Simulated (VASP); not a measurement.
Set up this calculation in VASP 6.6.1, as the native input.

```yaml
Task: single point
Functional: PBE
Potentials_or_basis: VASP PAW PBE potentials, release 64 (Cm, Sb)
Cutoff: 520 eV
k_mesh: 10 × 10 × 10
Occupations: gaussian, width 0.05 eV
Spin: collinear spin
Starting_moments: "[7.0, 0.0] μB"
Dipole_correction: no
Further_INCAR_settings: ALGO = Normal; EDIFF = 1e-07; NBANDS = 22
```

The structure of CmSb lies in POSCAR:

```
CmSb
1.0
    3.8914845984      0.0000000000      0.0000000000
    0.0000000000      3.8914845984      0.0000000000
    0.0000000000      0.0000000000      3.8914845984
Cm Sb
1 1
Direct
    0.0000000000      0.0000000000      0.0000000000
    0.5000000000      0.5000000000      0.5000000000
```

The input as run:

INCAR

```
SYSTEM = CmSb
ALGO = Normal
EDIFF = 1E-7
ENCUT = 520
GGA = PE
ISIF = 2
ISMEAR = 0
ISPIN = 2
LASPH = .True.
LCHARG = .True.
LELF = .True.
LMAXMIX = 6
LORBIT = 11
LREAL = .False.
LVHAR = .True.
LWAVE = .False.
MAGMOM = 7 0
NBANDS = 22
NELM = 150
PREC = Accurate
SIGMA = 0.05
```

KPOINTS

```
k-points
0
Gamma
  10 10 10
  0 0 0
```

Potentials or basis: VASP PAW PBE potentials, release 64 (Cm, Sb).

Command:

```console
$ cat potpaw_PBE.64/Cm/POTCAR potpaw_PBE.64/Sb/POTCAR > POTCAR
$ mpirun -np 1 vasp_std > vasp.out
```

Results of the run:

- Pressure: -2.6 GPa
- Band gap on the k mesh: zero (filled and empty bands overlap)
- Net moment: 7.02 μB per cell
- Site moments: Cm +6.76; Sb -0.11 μB
- Valence electrons inside the program's atomic spheres: Cm 16.10; Sb 2.48

Caveat: the magnetic or orbital state may not be the lowest; spin-orbit coupling is left out, which moves the levels of the heavy elements.

It took 2.4 min on 1 thread of Intel(R) Xeon(R) 6975P-C (Granite Rapids), on a shared host, peak memory 0.29 GiB.
